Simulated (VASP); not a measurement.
HfWS4:

```
Hf W S
1.0
     5.69555    0.00000    0.00000
    -2.84777    4.93249    0.00000
     0.00000    0.00000    4.65385
Hf W S
1 1 4
Direct
  0.66667 0.33333 0.00000
  0.00000 0.00000 0.00000
  0.33333 0.66667 0.00000
  0.65958 0.82979 0.50000
  0.17021 0.82979 0.50000
  0.17021 0.34042 0.50000
```

The cell was generated, and may not be a known phase.

- Program: VASP 6.6.1
- Task: relaxation of cell and atoms
- Functional: PBE
- Potentials or basis: VASP PAW PBE potentials, release 64 (Hf_pv, W_sv, S)
- Cutoff: 600 eV
- k mesh: 6 × 6 × 4
- Occupations: gaussian, width 0.1 eV
- Spin: no spin polarisation

At the start: pressure -17.0 GPa; volume 21.79 Å³/atom.

Question: How do energy, volume and symmetry change on relaxing?

Answer: Over 21 steps the energy falls by 553.0 meV/atom and the volume is 18.71 Å³/atom (-14.1 %); space group P-6m2 (No. 187, to 0.1 Å) before and after.

The path:
```csv
step,energy change (eV),largest force (eV/Å),pressure (GPa),volume (Å³)
1,0.0000,1.5906,-17.04,130.74
2,-1.8246,0.3008,14.57,91.60
3,-2.1869,0.9791,0.80,100.64
4,-2.1864,0.9479,1.46,100.10
5,-2.2849,0.2026,1.68,100.65
6,-2.2988,0.2130,1.96,100.95
7,-2.3996,0.2762,-0.82,104.18
8,-2.4522,0.3851,-2.87,107.39
9,-2.5167,0.4478,-2.26,107.50
10,-2.5640,0.6055,-1.15,107.58
11,-2.5548,1.0799,2.00,107.46
12,-2.6532,0.8443,0.70,109.22
13,-3.0592,0.2248,-2.79,113.90
14,-2.2445,2.4975,-2.33,120.05
15,-3.2173,0.5681,-4.33,115.89
16,-3.2228,0.6446,-4.41,116.11
17,-3.2384,0.8347,-4.05,116.36
18,-3.2400,0.7886,-4.15,116.31
19,-3.2715,0.6224,-3.26,115.37
20,-3.3178,0.0776,-0.30,112.58
21,-3.3183,0.0122,0.06,112.27
```

Final structure:
```yaml
crystal:
  lattice:
    - [6.33451, 0.00000, 0.00000]
    - [-3.16726, 5.48585, 0.00000]
    - [0.00000, 0.00000, 3.23085]
  atoms:
    - { symbol: Hf, position: [0.66667, 0.33333, 0.00000] }
    - { symbol: W, position: [0.00000, 0.00000, 0.00000] }
    - { symbol: S, position: [0.33333, 0.66667, 0.00000] }
    - { symbol: S, position: [0.67885, 0.83942, 0.50000] }
    - { symbol: S, position: [0.16058, 0.83942, 0.50000] }
    - { symbol: S, position: [0.16058, 0.32115, 0.50000] }
```

Caveat: a cell axis changed by over 15 % at a fixed basis, so the end point is rough.

Time and hardware: the PBE cell relaxation behind this (6 atoms in its input) took 34 min of wall time on one MPI rank of Intel Xeon Platinum 8375C (Ice Lake). The command was `mpirun -np 1 vasp_std > vasp.out`. The host was shared with other jobs.
